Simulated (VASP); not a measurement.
A run of VASP 6.6.1 is set up as follows.

File POSCAR:

```
PtSe2
1.0
    3.7768429078      0.0000000000      0.0000000000
   -1.8884214539      3.2708419042      0.0000000000
    0.0000000000      0.0000000000     30.0620632936
Pt Se
1 2
Direct
    0.0000000000      0.0000000000      0.2993806484
    0.3333333333      0.6666666667      0.3419396799
    0.6666666667      0.3333333333      0.2568216169
```

File INCAR.step1:

```
SYSTEM = PtSe2
  PREC = Accurate
  ENCUT = 520
  EDIFF = 1E-5
  ISMEAR = 0
  SIGMA = 0.01
  LREAL = .FALSE.
  LASPH = .TRUE.
  NELM = 60
  ALGO = Normal
  ISIF = 2
  LWAVE = .TRUE.
  LDIPOL = .TRUE.
  IDIPOL = 3
  DIPOL = 0.5 0.5 0.299
  GGA = PE
  NBANDS = 18
```

The input INCAR.step2:

```
SYSTEM = PtSe2
  PREC = Accurate
  ENCUT = 520
  EDIFF = 1E-7
  ISMEAR = 0
  SIGMA = 0.01
  LREAL = .FALSE.
  LASPH = .TRUE.
  NELM = 60
  ALGO = Normal
  ISIF = 2
  LWAVE = .FALSE.
  LCHARG = .TRUE.
  LDIPOL = .TRUE.
  IDIPOL = 3
  DIPOL = 0.5 0.5 0.299
  GGA = PE
  LHFCALC = .TRUE.
  HFSCREEN = 0.2079
  PRECFOCK = Normal
  LELF = .TRUE.
  LVHAR = .TRUE.
  LVACPOTAV = .TRUE.
  ISTART = 1
  NBANDS = 18
```

File KPOINTS:

```
Automatic mesh
0
G
  6 6 1
  0 0 0
```

Potentials or basis: VASP PAW PBE potentials, release 64 (Pt, Se).

Command:

```console
$ cat potpaw_PBE.64/Pt/POTCAR potpaw_PBE.64/Se/POTCAR > POTCAR
$ cp INCAR.step1 INCAR
$ mpirun -np 1 vasp_std > vasp.out
$ cp INCAR.step2 INCAR
$ mpirun -np 1 vasp_std > vasp.out
```

Question: What does it give for the band gap on the k mesh?

Answer: 2.27 eV, indirect (least direct gap 2.28 eV).

Question: Estimate the ionisation potential of the upper face.

Answer: 6.30 eV.

Forces in eV/Å, atoms in the order of the input:
```
Pt   0.000  0.000  0.000
Se   0.000  0.000 -0.281
Se   0.000  0.000  0.281
```

Caveat: the cell differs from its parent crystal (strain +2.0%); the PAW data sets were made with another functional, which shifts forces and pressure a little; spin-orbit coupling is left out, which moves the levels of the heavy elements.

The HSE06 single point behind this (3 atoms in its input) took 41 min (wall time) on one MPI rank of Intel Xeon Platinum 8259CL (Skylake/Cascade Lake). The host was shared, so the time is rough.
